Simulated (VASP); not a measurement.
# Si11GeO24 (a cell with a defect) in VASP: a series of runs

The runs below take Si11GeO24 (a cell with a defect) through single point, with PBE, LDA.

Everything below comes from runs of VASP 6.6.1. Logs are shortened: lines on timing, memory, paths and dates and some standing lists are left out, and cuts for length are marked.

## (1) The cell of the first run

The cell holds a defect, 36 atoms: a = 7.454 Å, b = 7.454 Å, c = 10.042 Å, α = 70.32°, β = 70.32°, γ = 71.37°.

## (2) Single point, PBE, collinear spin

The input, INCAR:

```
SYSTEM = Si11GeO24
ALGO = Normal ; EDIFF = 1E-6
ENCUT = 520 ; GGA = PE
GGA_COMPAT = .False. ; ISIF = 2
ISMEAR = 0 ; ISPIN = 2
LASPH = .True. ; LCHARG = .False.
LORBIT = 11 ; LREAL = Auto
LWAVE = .False. ; MAGMOM = 0 0 0 0 0 0 0 0 0 0 0 0.04 0.03 0.04 0.04 0.04 0.04 0.03 0.04 0.04 0.03 0.02 0.03 0.03 0.03 0.04 0.04 0.04 0.04 0.05 0.04 0.03 0.03 0.04 0.03 0
NBANDS = 129 ; NELECT = 201.0
NELM = 200 ; NUPDOWN = 1.0
PREC = Accurate ; SIGMA = 0.01
```

The input, KPOINTS:

```
Automatic mesh
0
Gamma
  1 1 1
  0.25 0.25 0.25
```

The input, POSCAR:

```
Si11GeO24
1.0
   -2.5104095100      4.3481568300      5.5092742100
    5.0208190300      0.0000000000      5.5092742100
    5.0208190300      8.6963136500      0.0000000000
Si O Ge
11 24 1
Direct
    0.4032994040      0.9232053395      0.0390386938
    0.9052814521      0.4296036857      0.2808811902
   -0.0017545911     -0.0014618877      0.2643253379
    0.4993945124      0.4976470514      0.0126218147
    0.0887365494      0.5694596011      0.4536421478
    0.5943001168      0.0674299748      0.2037041635
    0.3999889129      0.9398423586      0.5372143233
    0.9022136095      0.4296387552      0.7847636441
   -0.0006865322      0.0010532362      0.7637753132
    0.0995165730      0.5703450870      0.9467750153
    0.5982375252      0.0680601038      0.7069736306
    0.0599414451      0.4799551213      0.3371971720
    0.5625118064      0.9708030238      0.0926208308
    0.0642444380      0.8061605328      0.3910458853
    0.5636026085      0.3037182320      0.1376523359
    0.1814760795      0.0219684518      0.1191460927
    0.6829193818      0.5380254235      0.3532978181
    0.3075992781      0.4593274712      0.4757376975
    0.8166792525      0.9734408369      0.2217573747
    0.4289048597      0.6869730085      0.0796484474
    0.9316624698      0.1925637775      0.3257646907
    0.4349639819      0.0211683388      0.3609270523
    0.9437365090      0.5164789334      0.1045139809
    0.0656632563      0.4805674570      0.8323208029
    0.5595036478      0.9936838695      0.5866576019
    0.0709137314      0.8076193512      0.8871796700
    0.5802677514      0.3041631821      0.6540647250
    0.1772949286      0.0384312635      0.6165926128
    0.6833697915      0.5284648052      0.8694675208
    0.3221759777      0.4732217611      0.9642667638
    0.8208746212      0.9649219432      0.7235450579
    0.4227628383      0.7033101350      0.5904293254
    0.9281627688      0.1928052691      0.8283327392
    0.4385949006      0.0137936798      0.8628602769
    0.9258734724      0.5226077499      0.6094568419
    0.4985280163      0.5017491987      0.5169193728
```

Potentials or basis: VASP PAW PBE potentials, release 64 (Si, O, Ge_d).

On the command line:

```sh
cat potpaw_PBE.64/Si/POTCAR potpaw_PBE.64/O/POTCAR potpaw_PBE.64/Ge_d/POTCAR > POTCAR
mpirun -np 1 vasp_std > vasp.out
```

OUTCAR:

```text
SYSTEM = Si11GeO24
   EDIFF = 1E-6
   ENCUT = 520
   GGA = PE
   ISIF = 2
   ISMEAR = 0
   ISPIN = 2
   LASPH = .True.
   LORBIT = 11
   LREAL = Auto
   NELECT = 201.0
   NELM = 200
   NUPDOWN = 1.0
   PREC = Accurate

 ion  position               nearest neighbor table
   1  0.403  0.923  0.039-  16 1.63  34 1.63  13 1.63  20 1.63   4 3.10   6 3.11  11 3.12   3 3.12

   2  0.905  0.430  0.281-  23 1.63  12 1.63  17 1.63  21 1.63   3 3.11   5 3.11  10 3.13
   3  0.998  0.999  0.264-  19 1.63  21 1.63  14 1.63  16 1.63   5 3.11   2 3.11   1 3.12   6 3.12

   4  0.499  0.498  0.013-  15 1.62  20 1.63  29 1.63  30 1.63   1 3.10  10 3.11   8 3.11   6 3.13
[... 34 lines left out ...]
  34  0.439  0.014  0.863-   1 1.63  11 1.63
  35  0.926  0.523  0.609-   8 1.63   5 1.63
  36  0.499  0.502  0.517-  32 1.75  27 1.75  18 1.75  17 1.75

  LATTYP: Found a base centered monoclinic cell.
 ALAT       =    12.1085520629
 B/A-ratio  =     0.7181959996
 C/A-ratio  =     0.8293013073
 COS(beta)  =    -0.4146506542

  Lattice vectors:

 A1 = (   2.5104095100,  -4.3481568300,  -5.5092742100)
 A2 = (  -5.0208190300,   0.0000000000,  -5.5092742100)
 A3 = (   5.0208190300,   8.6963136500,   0.0000000000)

Analysis of symmetry for initial positions (statically):
=====================================================================
 Subroutine PRICEL returns:
 Original cell was already a primitive cell.

 Routine SETGRP: Setting up the symmetry group for a
 base centered monoclinic supercell.

 Subroutine GETGRP returns: Found  1 space group operations
 (whereof  1 operations were pure point group operations)
 out of a pool of  4 trial point group operations.

The static configuration has the point symmetry C_1 .

Analysis of symmetry for dynamics (positions and initial velocities):
=====================================================================
 Subroutine PRICEL returns:
 Original cell was already a primitive cell.

 Routine SETGRP: Setting up the symmetry group for a
 base centered monoclinic supercell.

 Subroutine GETGRP returns: Found  1 space group operations
 (whereof  1 operations were pure point group operations)
 out of a pool of  4 trial point group operations.

The dynamic configuration has the point symmetry C_1 .

Analysis of structural, dynamic, and magnetic symmetry:
=====================================================================
 Subroutine PRICEL returns:
 Original cell was already a primitive cell.

[... 194 lines left out ...]
  ext. energy  EPLUGINS =         0.00000000
  ---------------------------------------------------
  free energy    TOTEN  =      -280.56299200 eV

  energy without entropy =     -280.56299200  energy(sigma->0) =     -280.56299200

 E-fermi :   0.5481     XC(G=0):  -8.9437

 val. band max:        0.5087804088   @ k =   0.2500   0.2500   0.2500
 cond. band min:       0.5875102493   @ k =   0.2500   0.2500   0.2500
 fundamental gap:      0.0787298404
 Fermi energy:         0.5939457885

 spin component 1

 k-point     1 :       0.2500    0.2500    0.2500
  band No.  band energies     occupation
      1     -22.6958      1.00000
      2     -22.6763      1.00000
      3     -22.6648      1.00000
      4     -22.4086      1.00000
      5     -22.4013      1.00000
      6     -18.5681      1.00000
[... 104 lines left out ...]
    111       9.6380      0.00000
    112       9.7459      0.00000
 Fermi energy:         0.5481449076

 spin component 2

 k-point     1 :       0.2500    0.2500    0.2500
  band No.  band energies     occupation
      1     -22.6945      1.00000
      2     -22.6743      1.00000
      3     -22.6633      1.00000
      4     -22.4095      1.00000
      5     -22.4020      1.00000
      6     -18.5169      1.00000
[... 104 lines left out ...]
    111       9.6609      0.00000
    112       9.7578      0.00000
 [bands above 112 left out]

------------------------ aborting loop because EDIFF is reached ----------------------------------------

  FORCE on cell =-STRESS in cart. coord.  units (eV):
  Direction    XX          YY          ZZ          XY          YZ          ZX
  --------------------------------------------------------------------------------------
  -------------------------------------------------------------------------------------
  Total       -6.7331198     -7.3782224     -7.4467797     -0.5749530      0.2240607     -0.3728540
  in kB      -22.4229515    -24.5713024    -24.7996150     -1.9147355      0.7461776     -1.2416957
  external PRESSURE =     -23.9312896 kB  Pullay stress =       0.0000000 kB

 VOLUME and BASIS-vectors are now :
 -----------------------------------------------------------------------------
  energy-cutoff  :      520.00
  volume of cell :      481.10
      direct lattice vectors                 reciprocal lattice vectors
    -2.510409510  4.348156830  5.509274210    -0.099585346  0.057495626  0.090756056
     5.020819030  0.000000000  5.509274210     0.099585346 -0.057495626  0.090756056
     5.020819030  8.696313650  0.000000000     0.049792673  0.086243439 -0.045378028

 POSITION                                       TOTAL-FORCE (eV/Angst)
 -----------------------------------------------------------------------------------
      3.81881      2.09310      7.30808         0.006573     -0.013515      0.002023
      1.29459      6.37894      7.35425        -0.007941      0.006810      0.002963
      3.83460      6.63918     11.00083         0.010665      0.020579     -0.001077
      1.30828      2.28121      5.49298        -0.005210      0.012420      0.007165
      4.91404      4.33085      3.62618         0.005868     -0.009134     -0.009234
     -0.13062      4.35559      3.64565        -0.002490      0.003748     -0.007181
[... 28 lines left out ...]
      3.35957      9.32587      7.98008        -0.014483      0.015851      0.006934
      3.86304      6.66297      5.51080         0.008850     -0.002352     -0.011307
 -----------------------------------------------------------------------------------
    total drift:                                0.006160      0.000572     -0.000495

  FREE ENERGIE OF THE ION-ELECTRON SYSTEM (eV)
  ---------------------------------------------------
  free  energy   TOTEN  =      -280.5629920000 eV

  energy  without entropy=     -280.5629919990  energy(sigma->0) =     -280.56299200

 total charge

# of ion       s       p       d       tot
------------------------------------------
    1        0.634   0.970   0.000   1.604
    2        0.636   0.970   0.000   1.606
    3        0.633   0.966   0.000   1.599
    4        0.635   0.972   0.000   1.606
    5        0.636   0.969   0.000   1.605
    6        0.633   0.969   0.000   1.603
[... 28 lines left out ...]
   35        1.549   3.664   0.000   5.214
   36        0.937   1.284  10.486  12.707
--------------------------------------------------
tot         45.103  99.716  10.486 155.305

 magnetization (x)

# of ion       s       p       d       tot
------------------------------------------
    1       -0.001  -0.002   0.000  -0.003
    2       -0.001  -0.002   0.000  -0.003
    3       -0.001  -0.002   0.000  -0.003
    4       -0.001  -0.002   0.000  -0.003
    5       -0.001  -0.002   0.000  -0.002
    6       -0.001  -0.002   0.000  -0.002
[... 28 lines left out ...]
   35        0.000   0.034   0.000   0.034
   36       -0.001  -0.002   0.000  -0.003
--------------------------------------------------
tot          0.003   0.841   0.000   0.845
```

It took 5.9 min on 1 thread of Oxide Virtual Turin-like, shared host; peak memory 0.72 GiB.

What came out:

```yaml
Free_energy: -280.5630 eV
Largest_force: 0.109 eV/Å
Net_moment: 1.00 μB per cell
Site_moments: Si -0.00; O +0.04, +0.03, +0.02, +0.05 (each value once); Ge -0.00 μB
Valence_electrons_inside_the_program's_atomic_spheres: Si 1.60, 1.61 (each value once); O 5.22, 5.21, 5.15, 5.16 (each value once); Ge 12.71
```

Forces in eV/Å, atoms in the order of the input:
```
Si   0.007 -0.014  0.002
Si  -0.008  0.007  0.003
Si   0.011  0.021 -0.001
Si  -0.005  0.012  0.007
Si   0.006 -0.009 -0.009
Si  -0.002  0.004 -0.007
Si   0.013 -0.018  0.021
Si   0.015 -0.025 -0.001
Si  -0.002  0.008 -0.001
Si  -0.014 -0.010  0.009
Si  -0.035 -0.005 -0.014
O    0.005 -0.011 -0.006
O    0.011 -0.008 -0.008
O   -0.009 -0.012  0.000
O   -0.008 -0.004 -0.007
O    0.000  0.014 -0.003
O    0.058  0.032 -0.058
O   -0.010  0.079  0.075
O    0.011 -0.003  0.004
O    0.000 -0.008  0.003
O   -0.005 -0.017  0.006
O   -0.013  0.006  0.010
O   -0.008  0.005  0.004
O    0.012  0.002 -0.007
O    0.010 -0.002 -0.005
O   -0.008 -0.005 -0.008
O    0.027 -0.077  0.037
O    0.002  0.008 -0.010
O   -0.003  0.017 -0.009
O    0.016  0.006  0.004
O    0.019  0.011  0.006
O   -0.078 -0.021 -0.037
O   -0.003 -0.008  0.001
O   -0.004  0.012  0.002
O   -0.014  0.016  0.007
Ge   0.009 -0.002 -0.011
```

Caveat: the k points lie up to 0.92 Å⁻¹ apart, too coarse for converged energies, forces and pressures; the cell carries a net charge on a neutralising background, which shifts energy and pressure; the cell is charged against a uniform background, so pressure and absolute levels hang on convention; the total moment is fixed, so each spin has its own Fermi level and the state may be an excited one.

## (3) Single point, LDA, collinear spin

The input, INCAR:

```
PREC = Accurate
ENCUT = 520
EDIFF = 1E-6
ISMEAR = -1
SIGMA = 0.01
LREAL = Auto
LASPH = T
NELM = 200
ALGO = Normal
ISIF = 2
LWAVE = F
LCHARG = F
ISPIN = 2
MAGMOM = 0 0 0 0 0 0 0 0 0 0 0 0 0 0 0 0 0.18 0.04 0 0 0 0 0.01 0 0 0 0.16 0 0 0 0 0.04 0 0.01 0 0.13
LORBIT = 11
NUPDOWN = 1.0
NBANDS = 129
NELECT = 203.0
GGA_COMPAT = F
```

KPOINTS is that of step 2.

The input, POSCAR:

```
Si11GeO24
1.0
   -2.5104095144      4.3481568267      5.5092742089
    5.0208190287      0.0000000000      5.5092742089
    5.0208190287      8.6963136534      0.0000000000
Si O Ge
11 24 1
Direct
    0.4065089678      0.9025392818      0.0486000006
    0.9015705215      0.4477996411      0.2707627283
   -0.0025891271      0.0056873703      0.2652451022
    0.5047829720      0.4947309509      0.0126828730
    0.0900953634      0.5754456232      0.4516494359
    0.5990618865      0.0586703837      0.2022406691
    0.4006930796      0.9344839524      0.5373134123
    0.9070479111      0.4332484959      0.7808929696
   -0.0032607566      0.0080248280      0.7550241112
    0.1112292761      0.5753615975      0.9343628088
    0.5802765665      0.0658505983      0.7182964387
    0.0552588488      0.4914377129      0.3336515028
    0.5695202311      0.9592869458      0.0917051060
    0.0517868236      0.8161785718      0.3965514408
    0.5633868135      0.2933844605      0.1320887411
    0.1885949711      0.0151491464      0.1242820136
    0.6810323445      0.5725956731      0.3203875045
    0.3064221720      0.4735550405      0.4723519257
    0.8237779899      0.9772914515      0.2149754100
    0.4277143828      0.6667198511      0.0985400981
    0.9292682086      0.2068804094      0.3174748035
    0.4414695280      0.0183464985      0.3595800789
    0.9625389434      0.5147366188      0.0923376192
    0.0759336003      0.4821382027      0.8230218130
    0.5527689907      0.9983095734      0.5886766408
    0.0693593552      0.8134853415      0.8775292151
    0.5096896470      0.2971412307      0.7047392811
    0.1743033870      0.0413303897      0.6077065047
    0.6943513748      0.5303513002      0.8752203871
    0.3335957079      0.4867053318      0.9509063688
    0.8126787444      0.9798681757      0.7182294669
    0.4234206348      0.7014506672      0.5887839641
    0.9327274730      0.1962740343      0.8234673366
    0.4430724061     -0.0379737526      0.8728299725
    0.9225296083      0.5268208867      0.6072654588
    0.5222634015      0.4831026565      0.5174657173
```

Potentials or basis: VASP PAW LDA potentials, release 64 (Si, O, Ge_d).

On the command line:

```sh
cat potpaw_LDA.64/Si/POTCAR potpaw_LDA.64/O/POTCAR potpaw_LDA.64/Ge_d/POTCAR > POTCAR
mpirun -np 1 vasp_std > vasp.out
```

Wall time 5.7 min (1 thread of Oxide Virtual Turin-like, shared host); peak memory 0.46 GiB.

Results (log left out):

```yaml
Free_energy: -301.0838 eV
Largest_force: 0.392 eV/Å
Net_moment: 1.00 μB per cell
Site_moments: Si +0.00, +0.01 (each value once); O +0.00, +0.17, +0.04, +0.01, +0.16 (each value once); Ge +0.26 μB
Valence_electrons_inside_the_program's_atomic_spheres: Si 1.66, 1.64, 1.63, 1.65 (each value once); O 5.20, 5.21, 5.22, 5.07, 5.13, 5.19, 5.08, 5.12 (each value once); Ge 12.39
```

Forces in eV/Å, atoms in the order of the input:
```
Si  -0.028 -0.020 -0.007
Si  -0.120 -0.044  0.063
Si  -0.006 -0.014  0.001
Si   0.004  0.011 -0.003
Si   0.019 -0.015 -0.017
Si  -0.037 -0.016  0.015
Si   0.038 -0.044  0.031
Si   0.037  0.009 -0.004
Si   0.015  0.045 -0.012
Si  -0.048  0.000  0.013
Si  -0.098  0.036 -0.100
O    0.260 -0.034 -0.129
O    0.281  0.005 -0.161
O   -0.203 -0.234 -0.117
O   -0.139 -0.167 -0.097
O   -0.106  0.249 -0.165
O   -0.122  0.318 -0.132
O    0.217  0.061  0.144
O    0.276  0.057  0.088
O   -0.131 -0.275  0.186
O   -0.121 -0.233  0.140
O   -0.149  0.214  0.121
O   -0.050  0.197  0.117
O    0.277 -0.011 -0.131
O    0.238  0.025 -0.193
O   -0.175 -0.233 -0.110
O   -0.279 -0.243  0.047
O   -0.120  0.278 -0.138
O   -0.147  0.166 -0.175
O    0.262  0.053  0.089
O    0.278  0.045  0.102
O   -0.154 -0.204  0.108
O   -0.122 -0.271  0.143
O   -0.015  0.195  0.226
O   -0.181  0.231  0.174
Ge   0.348 -0.136 -0.117
```

Caveat: the k points lie up to 0.92 Å⁻¹ apart, too coarse for converged energies, forces and pressures; the cell carries a net charge on a neutralising background, which shifts energy and pressure; the cell is charged against a uniform background, so pressure and absolute levels hang on convention; the total moment is fixed, so each spin has its own Fermi level and the state may be an excited one.

## (4) Single point, LDA, collinear spin

The input, INCAR:

```
SYSTEM = Si11GeO24
  PREC = Accurate
  ENCUT = 520
  EDIFF = 1E-6
  ISMEAR = -1
  SIGMA = 0.01
  LREAL = Auto
  LASPH = .TRUE.
  NELM = 200
  ALGO = Normal
  ISIF = 2
  LWAVE = .FALSE.
  LCHARG = .FALSE.
  ISPIN = 2
  MAGMOM = 0 0 0 0 0 0 0 0 0 0 0 0.04 0.03 0.04 0.04 0.04 0.04 0.03 0.04 0.04 0.03 0.02 0.03 0.03 0.03 0.04 0.04 0.04 0.04 0.05 0.04 0.03 0.03 0.04 0.03 0
  LORBIT = 11
  NUPDOWN = 1.0
  GGA = CA
  NELECT = 201.0
  NBANDS = 129
  GGA_COMPAT = .FALSE.
```

KPOINTS is that of step 3.

The input, POSCAR:

```
Si11GeO24
1.0
   -2.5104095144      4.3481568267      5.5092742089
    5.0208190287      0.0000000000      5.5092742089
    5.0208190287      8.6963136534      0.0000000000
Si O Ge
11 24 1
Direct
    0.4032994040      0.9232053395      0.0390386938
    0.9052814521      0.4296036857      0.2808811902
   -0.0017545911     -0.0014618877      0.2643253379
    0.4993945124      0.4976470514      0.0126218147
    0.0887365494      0.5694596011      0.4536421478
    0.5943001168      0.0674299748      0.2037041635
    0.3999889129      0.9398423586      0.5372143233
    0.9022136095      0.4296387552      0.7847636441
   -0.0006865322      0.0010532362      0.7637753132
    0.0995165730      0.5703450870      0.9467750153
    0.5982375252      0.0680601038      0.7069736306
    0.0599414451      0.4799551213      0.3371971720
    0.5625118064      0.9708030238      0.0926208308
    0.0642444380      0.8061605328      0.3910458853
    0.5636026085      0.3037182320      0.1376523359
    0.1814760795      0.0219684518      0.1191460927
    0.6829193818      0.5380254235      0.3532978181
    0.3075992781      0.4593274712      0.4757376975
    0.8166792525      0.9734408369      0.2217573747
    0.4289048597      0.6869730085      0.0796484474
    0.9316624698      0.1925637775      0.3257646907
    0.4349639819      0.0211683388      0.3609270523
    0.9437365090      0.5164789334      0.1045139809
    0.0656632563      0.4805674570      0.8323208029
    0.5595036478      0.9936838695      0.5866576019
    0.0709137314      0.8076193512      0.8871796700
    0.5802677514      0.3041631821      0.6540647250
    0.1772949286      0.0384312635      0.6165926128
    0.6833697915      0.5284648052      0.8694675208
    0.3221759777      0.4732217611      0.9642667638
    0.8208746212      0.9649219432      0.7235450579
    0.4227628383      0.7033101350      0.5904293254
    0.9281627688      0.1928052691      0.8283327392
    0.4385949006      0.0137936798      0.8628602769
    0.9258734724      0.5226077499      0.6094568419
    0.4985280163      0.5017491987      0.5169193728
```

On the command line:

```sh
cat potpaw_LDA.64/Si/POTCAR potpaw_LDA.64/O/POTCAR potpaw_LDA.64/Ge_d/POTCAR > POTCAR
mpirun -np 1 vasp_std > vasp.out
```

Wall time 5.2 min (1 thread of Oxide Virtual Turin-like, shared host); peak memory 0.47 GiB.

It converged, with:

```
Free energy                                           : -306.9196 eV
Largest force                                         : 0.387 eV/Å
Net moment                                            : 1.00 μB per cell
Site moments                                          : Si -0.00; O +0.04, +0.03, +0.02, +0.05 (each value once); Ge -0.00 μB
Valence electrons inside the program's atomic spheres : Si 1.62, 1.63 (each value once); O 5.19, 5.18, 5.11, 5.12 (each value once); Ge 12.73
```

Forces in eV/Å, atoms in the order of the input:
```
Si   0.010 -0.031  0.000
Si   0.001 -0.009  0.011
Si   0.015  0.034 -0.001
Si   0.000  0.020  0.010
Si  -0.011 -0.010 -0.024
Si  -0.018  0.002 -0.009
Si   0.029 -0.030  0.020
Si   0.033 -0.051 -0.002
Si   0.002  0.017 -0.004
Si  -0.034 -0.005  0.014
Si  -0.044 -0.003 -0.005
O    0.261 -0.022 -0.137
O    0.279 -0.030 -0.132
O   -0.160 -0.245 -0.138
O   -0.150 -0.213 -0.125
O   -0.118  0.248 -0.136
O   -0.040  0.309 -0.209
O    0.262  0.098  0.243
O    0.270  0.022  0.130
O   -0.124 -0.248  0.146
O   -0.128 -0.259  0.135
O   -0.146  0.228  0.147
O   -0.128  0.215  0.134
O    0.279  0.000 -0.141
O    0.254  0.008 -0.167
O   -0.159 -0.233 -0.140
O   -0.112 -0.355 -0.105
O   -0.127  0.262 -0.139
O   -0.129  0.232 -0.156
O    0.287  0.035  0.129
O    0.309  0.028  0.153
O   -0.230 -0.271  0.087
O   -0.127 -0.251  0.137
O   -0.141  0.230  0.144
O   -0.177  0.249  0.145
Ge   0.015  0.027 -0.018
```

Caveat: the k points lie up to 0.92 Å⁻¹ apart, too coarse for converged energies, forces and pressures; the cell carries a net charge on a neutralising background, which shifts energy and pressure; the cell is charged against a uniform background, so pressure and absolute levels hang on convention; the total moment is fixed, so each spin has its own Fermi level and the state may be an excited one.
